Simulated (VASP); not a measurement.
# In2O3 (R-3c) in VASP: notebook

Runs on In2O3. Level: HSE06. Tasks: single point.

Everything below comes from runs of VASP 6.6.1. Logs are shortened: lines on timing, memory, paths and dates and some standing lists are left out, and cuts for length are marked.

## (1) The cell of the first run

Symmetry: R-3c, No. 167, trigonal system. The conventional cell has a = 5.342 Å, b = 5.342 Å, c = 14.126 Å, α = 90.00°, β = 90.00°, γ = 120.00°. Within 2.7 Å of In (site symmetry 3) lie 6 O at 2.06 to 2.20 Å. O (site symmetry 2) has 4 In at 2.06 to 2.20 Å and 4 O at 2.73 to 2.86 Å within 2.9 Å.

## (2) Single point, HSE06 (strain -3.0%)

Input file POSCAR:

```
In2O3
1.0
    2.6712064083      1.5422217388      4.7087099649
   -2.6712064083      1.5422217388      4.7087099649
    0.0000000000     -3.0844434778      4.7087099648
In O
4 6
Direct
    0.8582826506      0.8582826506      0.8582826506
    0.3582826506      0.3582826506      0.3582826506
    0.1417173494      0.1417173494      0.1417173494
    0.6417173494      0.6417173494      0.6417173494
    0.4548844019      0.0451155981      0.7500000000
    0.0451155981      0.7500000000      0.4548844019
    0.5451155981      0.9548844019      0.2500000000
    0.2500000000      0.5451155981      0.9548844019
    0.9548844019      0.2500000000      0.5451155981
    0.7500000000      0.4548844019      0.0451155981
```

Input file INCAR.step1:

```
ALGO = Normal ; EDIFF = 1E-5
ENCUT = 520 ; GGA = PE
ISIF = 2 ; ISMEAR = 0
KPAR = 8 ; LASPH = True
LREAL = False ; LWAVE = True
NBANDS = 55 ; NELM = 60
PREC = Accurate ; SIGMA = 0.01
```

Input file INCAR.step2:

```
ALGO = Normal ; EDIFF = 1E-7
ENCUT = 520 ; GGA = PE
HFSCREEN = 0.2079 ; ISIF = 2
ISMEAR = 0 ; ISTART = 1
KPAR = 8 ; LASPH = True
LCHARG = True ; LHFCALC = True
LREAL = False ; LVHAR = True
LWAVE = False ; NBANDS = 55
NELM = 60 ; PREC = Accurate
PRECFOCK = Fast ; SIGMA = 0.01
```

Input file KPOINTS:

```
k-points
0
Gamma
  4 4 4
```

Potentials or basis: VASP PAW PBE potentials, release 64 (In_d, O).

Run with:

```bash
$ cat potpaw_PBE.64/In_d/POTCAR potpaw_PBE.64/O/POTCAR > POTCAR
$ cp INCAR.step1 INCAR
$ mpirun -np 8 vasp_std > vasp.out
$ cp INCAR.step2 INCAR
$ mpirun -np 8 vasp_std > vasp.out
```

OUTCAR:

```text
EDIFF = 1E-7
   ENCUT = 520
   GGA = PE
   HFSCREEN = 0.2079
   ISIF = 2
   ISMEAR = 0
   ISTART = 1
   LASPH = True
   LHFCALC = True
   LREAL = False
   NELM = 60
   PREC = Accurate
   PRECFOCK = Fast

 ion  position               nearest neighbor table
   1  0.858  0.858  0.858-   7 2.06   9 2.06   8 2.06   6 2.20  10 2.20   5 2.20   4 3.06   3 3.16
                             3 3.16   3 3.16   4 3.50   4 3.50   4 3.50   2 3.88   2 3.88   2 3.88
   2  0.358  0.358  0.358-   5 2.06  10 2.06   6 2.06   8 2.20   9 2.20   7 2.20   3 3.06   4 3.16
                             4 3.16   4 3.16   3 3.50   3 3.50   3 3.50   1 3.88   1 3.88   1 3.88
   3  0.142  0.142  0.142-   5 2.06   6 2.06  10 2.06   9 2.20   8 2.20   7 2.20   2 3.06   1 3.16
                             1 3.16   1 3.16   2 3.50   2 3.50   2 3.50   4 3.88   4 3.88   4 3.88
   4  0.642  0.642  0.642-   7 2.06   8 2.06   9 2.06  10 2.20   6 2.20   5 2.20   1 3.06   2 3.16
                             2 3.16   2 3.16   1 3.50   1 3.50   1 3.50   3 3.88   3 3.88   3 3.88
   5  0.455  0.045  0.750-   2 2.06   3 2.06   1 2.20   4 2.20
   6  0.045  0.750  0.455-   3 2.06   2 2.06   1 2.20   4 2.20
   7  0.545  0.955  0.250-   1 2.06   4 2.06   3 2.20   2 2.20
   8  0.250  0.545  0.955-   4 2.06   1 2.06   2 2.20   3 2.20
   9  0.955  0.250  0.545-   1 2.06   4 2.06   3 2.20   2 2.20
  10  0.750  0.455  0.045-   2 2.06   3 2.06   4 2.20   1 2.20

  LATTYP: Found a trigonal (rhomboedric) cell.
 ALAT       =     5.6290088915
 COS(alpha) =     0.5496180031

  Lattice vectors:

 A1 = (   2.6712064083,   1.5422217388,   4.7087099649)
 A2 = (  -2.6712064083,   1.5422217388,   4.7087099649)
 A3 = (   0.0000000000,  -3.0844434778,   4.7087099648)

Analysis of symmetry for initial positions (statically):
=====================================================================
 Subroutine PRICEL returns:
 Original cell was already a primitive cell.

 Routine SETGRP: Setting up the symmetry group for a
 trigonal (rhombohedral) supercell.

 Subroutine GETGRP returns: Found 12 space group operations
 (whereof  6 operations were pure point group operations)
 out of a pool of 12 trial point group operations.

The static configuration has the point symmetry S_6 .
 The point group associated with its full space group is D_3d.

Analysis of symmetry for dynamics (positions and initial velocities):
=====================================================================
 Subroutine PRICEL returns:
 Original cell was already a primitive cell.

 Routine SETGRP: Setting up the symmetry group for a
 trigonal (rhombohedral) supercell.

 Subroutine GETGRP returns: Found 12 space group operations
 (whereof  6 operations were pure point group operations)
 out of a pool of 12 trial point group operations.

The dynamic configuration has the point symmetry S_6 .
 The point group associated with its full space group is D_3d.

 Subroutine INISYM returns: Found 12 space group operations
 (whereof  6 operations are pure point group operations),
 and found     1 'primitive' translations

----------------------------------------------------------------------------------------

                                     Primitive cell

  volume of cell :     116.3878

  direct lattice vectors                    reciprocal lattice vectors
     2.671206408  1.542221739  4.708709965     0.187181342  0.108069198  0.070790797
    -2.671206408  1.542221739  4.708709965    -0.187181342  0.108069198  0.070790797
     0.000000000 -3.084443478  4.708709965     0.000000000 -0.216138396  0.070790797

  length of vectors
     5.629008892  5.629008892  5.629008891     0.227436020  0.227436020  0.227436020

  position of ions in fractional coordinates (direct lattice)
     0.858282651  0.858282651  0.858282651
     0.358282651  0.358282651  0.358282651
     0.141717349  0.141717349  0.141717349
     0.641717349  0.641717349  0.641717349
     0.454884402  0.045115598  0.750000000
     0.045115598  0.750000000  0.454884402
     0.545115598  0.954884402  0.250000000
     0.250000000  0.545115598  0.954884402
     0.954884402  0.250000000  0.545115598
     0.750000000  0.454884402  0.045115598

  ion indices of the primitive-cell ions
   primitive index   ion index
                 1           1
                 2           2
                 3           3
                 4           4
                 5           5
                 6           6
                 7           7
                 8           8
                 9           9
                10          10

----------------------------------------------------------------------------------------

 KPOINTS: k-points

Automatic generation of k-mesh.
 Grid dimensions read from file:
 generate k-points for:    4    4    4

 Generating k-lattice:

  Cartesian coordinates                     Fractional coordinates (reciprocal lattice)
     0.046795335  0.027017300  0.017697699     0.250000000 -0.000000000  0.000000000
    -0.046795335  0.027017300  0.017697699    -0.000000000  0.250000000  0.000000000
     0.000000000 -0.054034599  0.017697699     0.000000000  0.000000000  0.250000000

  Length of vectors
     0.056859005  0.056859005  0.056859005

  Shift w.r.t. Gamma in fractional coordinates (k-lattice)
     0.000000000  0.000000000  0.000000000

 Subroutine IBZKPT returns following result:
 ===========================================

 Found     13 irreducible k-points:

 Following reciprocal coordinates:
            Coordinates               Weight
  0.000000  0.000000  0.000000      1.000000
  0.250000  0.000000  0.000000      6.000000
  0.500000  0.000000  0.000000      3.000000
  0.250000  0.250000  0.000000      6.000000
  0.500000  0.250000  0.000000     12.000000
 -0.250000  0.250000  0.000000      6.000000
  0.500000  0.500000  0.000000      3.000000
  0.250000  0.250000  0.250000      2.000000
  0.500000  0.250000  0.250000      6.000000
 -0.250000  0.250000  0.250000      6.000000
  0.500000  0.500000  0.250000      6.000000
 -0.250000  0.500000  0.250000      6.000000
  0.500000  0.500000  0.500000      1.000000
   k-points           NKPTS =     13   k-points in BZ     NKDIM =     64   number of bands    NBANDS=     55
   number of dos      NEDOS =    301   number of ions     NIONS =     10
   total plane-waves  NPLWV =  74088
   dimension x,y,z NGX =    42 NGY =   42 NGZ =   42
   dimension x,y,z NGXF=    84 NGYF=   84 NGZF=   84
   ions per type =               4   6
   NGX,Y,Z   is equivalent  to a cutoff of  12.40, 12.40, 12.40 a.u.
   NGXF,Y,Z  is equivalent  to a cutoff of  24.81, 24.81, 24.81 a.u.
 SYSTEM =  unknown system
   PREC   = accura    normal or accurate (medium, high low for compatibility)
   ISTART =      1    job   : 0-new  1-cont  2-samecut
   ICHARG =      0    charge: 1-file 2-atom 10-const
   ISPIN  =      1    spin polarized calculation?
   LNONCOLLINEAR =      F non collinear calculations
   LSORBIT =      F    spin-orbit coupling
   LASPH  =      T    aspherical Exc in radial PAW
   ENCUT  =  520.0 eV  38.22 Ry    6.18 a.u.  10.47 10.47 10.47*2*pi/ulx,y,z
   NELM   =     60;   NELMIN=  2; NELMDL=  0     # of ELM steps
   EDIFF  = 0.1E-06   stopping-criterion for ELM
   LREAL  =      F    real-space projection
   EDIFFG = 0.1E-05   stopping-criterion for IOM
   NSW    =      0    number of steps for IOM
   IBRION =     -1    ionic relax: 0-MD 1-quasi-New 2-CG
   NFREE  =      0    steps in history (QN), initial steepest desc. (CG)
   ISIF   =      2    stress and relaxation
   ISYM   =      3    0-nonsym 1-usesym 2-fastsym
   POTIM  = 0.5000    time-step for ionic-motion
   TEBEG  =    0.0;   TEEND  =   0.0 temperature during run
   PSTRESS=    0.0 pullay stress
   NELECT =      88.0000    total number of electrons
   NUPDOWN=      -1.0000    fix difference up-down
   EMIN   =  10.00;   EMAX   =-10.00  energy-range for DOS
   EFERMI =   0.00;   METHOD = LEGACY
   ISMEAR =     0;   SIGMA  =   0.01  broadening in eV -4-tet -1-fermi 0-gaus
   EFERMI_NEDOS =   21; number of points for ismear=-14 and -15
   IALGO  =     38    algorithm
   IMIX   =      1    mixing-type and parameters
     AMIX     =   0.40;   BMIX     =  1.00
     AMIX_MAG =   1.60;   BMIX_MAG =  1.00
  volume/ion in A,a.u.               =      11.64        78.54
  Fermi-wavevector in a.u.,A,eV,Ry     =   1.491420  2.818375 30.263888  2.224333
  Thomas-Fermi vector in A             =   2.604077
   LORBIT       =      0    0 simple, 1 ext, 2 COOP (PROOUT), +10 PAW based schemes
   GGA     = PE    functional components
   LHFCALC =     T    Hartree Fock is set to
   PRECFOCK=fast      Normal, Fast or Accurate (Low or Medium for compatibility)
   ENCUT4O =  -1.0   cutoff for four orbital integrals eV
   NKREDX  =     1    reduce k-point grid by
   NKREDY  =     1    reduce k-point grid by
   NKREDZ  =     1    reduce k-point grid by
   AEXX    =    0.2500 exact exchange contribution
   HFSCREEN=    0.2079 screening length (either q_TF or 0.3 A-1)
   HFSCREENC=   0.2079 screening length for correlation (either q_TF or 0.3 A-1)
   ENCUTFOCK=  -1.0 apply spherical cutoff to Coloumb kernel
   IVDW    =     0    specifies the selected vdW correction
   LEPSILON=     F    determine dielectric tensor
   LRPA    =     F    only Hartree local field effects (RPA)
 non-spin polarized calculation
 Gauss-broadening in eV      SIGMA  =   0.01
  energy-cutoff  :      520.00
  volume of cell :      116.39
 maximum number of plane-waves:      3179
 NGX is ok and might be reduce to    42

 number of electron      87.9999973 magnetization

 Free energy of the ion-electron system (eV)
  ---------------------------------------------------
  ext. energy  EPLUGINS =         0.00000000
  ---------------------------------------------------
  free energy    TOTEN  =       -69.36931721 eV

  energy without entropy =      -69.36931721  energy(sigma->0) =      -69.36931721

 E-fermi :   5.6060     XC(G=0):  -9.5471

 val. band max:        5.5489266241   @ k =   0.0000   0.0000   0.0000
 cond. band min:       8.8824242861   @ k =   0.0000   0.0000   0.0000
 fundamental gap:      3.3334976620
 Fermi energy:         5.6059834356

 k-point     1 :       0.0000    0.0000    0.0000
  band No.  band energies     occupation
      1     -14.3410      2.00000
      2     -13.2193      2.00000
      3     -13.2193      2.00000
      4     -12.9623      2.00000
      5     -12.9623      2.00000
      6     -12.8817      2.00000
[... 47 lines left out ...]
     54      17.9785      0.00000
     55      18.8062      0.00000

 k-point     2 :       0.2500    0.0000    0.0000
  band No.  band energies     occupation
      1     -14.1354      2.00000
      2     -13.2012      2.00000
      3     -13.1798      2.00000
      4     -13.1572      2.00000
      5     -13.0058      2.00000
      6     -12.9329      2.00000
[... 47 lines left out ...]
     54      18.4169      0.00000
     55      18.9393      0.00000

 k-point     3 :       0.5000    0.0000    0.0000
  band No.  band energies     occupation
      1     -13.6447      2.00000
      2     -13.6447      2.00000
      3     -13.1140      2.00000
      4     -13.1140      2.00000
      5     -13.0606      2.00000
      6     -13.0606      2.00000
[... 514 lines left out ...]
 k-point    12 :      -0.2500    0.5000    0.2500
  band No.  band energies     occupation
      1     -13.6075      2.00000
      2     -13.6075      2.00000
      3     -13.2084      2.00000
      4     -13.2084      2.00000
      5     -12.9735      2.00000
      6     -12.9735      2.00000
[... 47 lines left out ...]
     54      18.3759      0.00000
     55      19.2934      0.00000

 k-point    13 :       0.5000    0.5000    0.5000
  band No.  band energies     occupation
      1     -13.6614      2.00000
      2     -13.6614      2.00000
      3     -13.0931      2.00000
      4     -13.0931      2.00000
      5     -13.0931      2.00000
      6     -13.0931      2.00000
[... 47 lines left out ...]
     54      17.6933      0.00000
     55      19.9567      0.00000

------------------------ aborting loop because EDIFF is reached ----------------------------------------

  FORCE on cell =-STRESS in cart. coord.  units (eV):
  Direction    XX          YY          ZZ          XY          YZ          ZX
  --------------------------------------------------------------------------------------
  -------------------------------------------------------------------------------------
  Total       15.3733721     15.3733721     12.5147387     -0.0000000      0.0000000      0.0000000
  in kB      211.6275782    211.6275782    172.2760516     -0.0000000      0.0000000      0.0000000
  external PRESSURE =     198.5104026 kB  Pullay stress =       0.0000000 kB

 VOLUME and BASIS-vectors are now :
 -----------------------------------------------------------------------------
  energy-cutoff  :      520.00
  volume of cell :      116.39
      direct lattice vectors                 reciprocal lattice vectors
     2.671206408  1.542221739  4.708709965     0.187181342  0.108069198  0.070790797
    -2.671206408  1.542221739  4.708709965    -0.187181342  0.108069198  0.070790797
     0.000000000 -3.084443478  4.708709965     0.000000000 -0.216138396  0.070790797

 POSITION                                       TOTAL-FORCE (eV/Angst)
 -----------------------------------------------------------------------------------
      0.00000     -0.00000     12.12421        -0.000000      0.000000     -0.007859
      0.00000     -0.00000      5.06115        -0.000000      0.000000     -0.007859
      0.00000     -0.00000      2.00192        -0.000000     -0.000000      0.007859
      0.00000     -0.00000      9.06498        -0.000000     -0.000000      0.007859
      1.09458     -1.54222      5.88589        -0.034130     -0.000000      0.000000
     -1.88289     -0.17682      5.88589         0.017065      0.029557      0.000000
     -1.09458      1.54222      8.24024         0.034130     -0.000000      0.000000
     -0.78831     -1.71904      8.24024        -0.017065      0.029557      0.000000
      1.88289      0.17682      8.24024        -0.017065     -0.029557     -0.000000
      0.78831      1.71904      5.88589         0.017065     -0.029557     -0.000000
 -----------------------------------------------------------------------------------
    total drift:                               -0.000000     -0.000000     -0.000002

  FREE ENERGIE OF THE ION-ELECTRON SYSTEM (eV)
  ---------------------------------------------------
  free  energy   TOTEN  =       -69.3693172080 eV

  energy  without entropy=      -69.3693172080  energy(sigma->0) =      -69.36931721
```

It took 27 min on 8 MPI ranks of Intel Xeon 6975P-C (Granite Rapids), shared host; peak memory 0.45 GiB.

Results:

| Quantity | Value |
| --- | --- |
| Free energy | -69.3693 eV |
| Pressure | 19.9 GPa |
| Largest force | 0.034 eV/Å |
| Band gap on the k mesh | 3.33 eV |

Forces on the atoms (eV/Å):
```
In   0.000  0.000 -0.008
In   0.000  0.000 -0.008
In   0.000  0.000  0.008
In   0.000  0.000  0.008
O   -0.034  0.000  0.000
O    0.017  0.030  0.000
O    0.034  0.000  0.000
O   -0.017  0.030  0.000
O   -0.017 -0.030  0.000
O    0.017 -0.030  0.000
```

Stress tensor (GPa, compression positive):
```
21.16  0.00  0.00
 0.00 21.16  0.00
 0.00  0.00 17.23
```

Caveat: the cell differs from its parent crystal (strain -3.0%); the cell stands under pressure; the PAW data sets were made with another functional, which shifts forces and pressure a little; spin-orbit coupling is left out, which moves the levels of the heavy elements.

## (3) Single point, HSE06 (strain -2.0%)

Input file POSCAR:

```
In2O3
1.0
    2.6987446187      1.5581209320      4.7572533666
   -2.6987446187      1.5581209320      4.7572533666
    0.0000000000     -3.1162418642      4.7572533665
In O
4 6
Direct
    0.8578310115      0.8578310115      0.8578310115
    0.3578310115      0.3578310115      0.3578310115
    0.1421689885      0.1421689885      0.1421689885
    0.6421689885      0.6421689885      0.6421689885
    0.4542604994      0.0457395006      0.7500000000
    0.0457395006      0.7500000000      0.4542604994
    0.5457395006      0.9542604994      0.2500000000
    0.2500000000      0.5457395006      0.9542604994
    0.9542604994      0.2500000000      0.5457395006
    0.7500000000      0.4542604994      0.0457395006
```

Input file INCAR.step1:

```
SYSTEM = In2O3
PREC = Accurate
ENCUT = 520
EDIFF = 1E-5
ISMEAR = 0
SIGMA = 0.01
LREAL = .FALSE.
LASPH = .TRUE.
NELM = 100
ALGO = Normal
ISIF = 2
LWAVE = .TRUE.
LCHARG = .FALSE.
GGA = PE
NBANDS = 55
KPAR = 8
```

Input file INCAR.step2:

```
SYSTEM = In2O3
PREC = Accurate
ENCUT = 520
EDIFF = 1E-6
ISMEAR = 0
SIGMA = 0.01
LREAL = .FALSE.
LASPH = .TRUE.
NELM = 100
ALGO = Normal
ISIF = 2
LWAVE = .FALSE.
LCHARG = .FALSE.
GGA = PE
LHFCALC = .TRUE.
HFSCREEN = 0.2079
PRECFOCK = Fast
ISTART = 1
NBANDS = 55
KPAR = 8
```

Input file KPOINTS:

```
Automatic mesh
0
G
  4 4 4
  0 0 0
```

Potentials or basis: VASP PAW PBE potentials, release 64 (In_d, O).

Run with:

```bash
$ cat potpaw_PBE.64/In_d/POTCAR potpaw_PBE.64/O/POTCAR > POTCAR
$ cp INCAR.step1 INCAR
$ mpirun -np 8 vasp_std > vasp.out
$ cp INCAR.step2 INCAR
$ mpirun -np 8 vasp_std > vasp.out
```

It took 20 min on 8 MPI ranks of Intel Xeon 6975P-C (Granite Rapids), shared host; peak memory 0.45 GiB.

Results (log left out):

```yaml
Free_energy: -69.7367 eV
Pressure: 12.1 GPa
Largest_force: 0.032 eV/Å
Band_gap_on_the_k_mesh: 3.13 eV
```

Forces on the atoms (eV/Å):
```
In   0.000  0.000 -0.010
In   0.000  0.000 -0.010
In   0.000  0.000  0.010
In   0.000  0.000  0.010
O   -0.032  0.000  0.000
O    0.016  0.027  0.000
O    0.032  0.000  0.000
O   -0.016  0.027  0.000
O   -0.016 -0.027  0.000
O    0.016 -0.027  0.000
```

Stress tensor (GPa, compression positive):
```
12.84  0.00  0.00
 0.00 12.84  0.00
 0.00  0.00 10.62
```

Levels at points of the mesh, in eV from the valence-band top:
```tsv
k point	band 40	band 41	band 42	band 43	band 44	band 45	band 46	band 47	band 48	band 49
(0.00, 0.00, 0.00)	-0.58	-0.34	-0.34	0.00	0.00	3.13	7.45	8.65	9.52	11.45
(0.50, 0.00, 0.00)	-1.13	-0.78	-0.78	-0.13	-0.13	7.03	7.03	8.08	8.08	10.53
(0.50, 0.50, 0.00)	-1.02	-0.68	-0.35	-0.09	-0.08	7.38	7.63	8.68	8.87	9.35
(0.50, 0.50, 0.50)	-1.31	-0.23	-0.23	-0.23	-0.23	6.36	6.36	9.74	9.74	10.34
```

Caveat: the cell differs from its parent crystal (strain -2.0%); the cell stands under pressure; the PAW data sets were made with another functional, which shifts forces and pressure a little; spin-orbit coupling is left out, which moves the levels of the heavy elements.
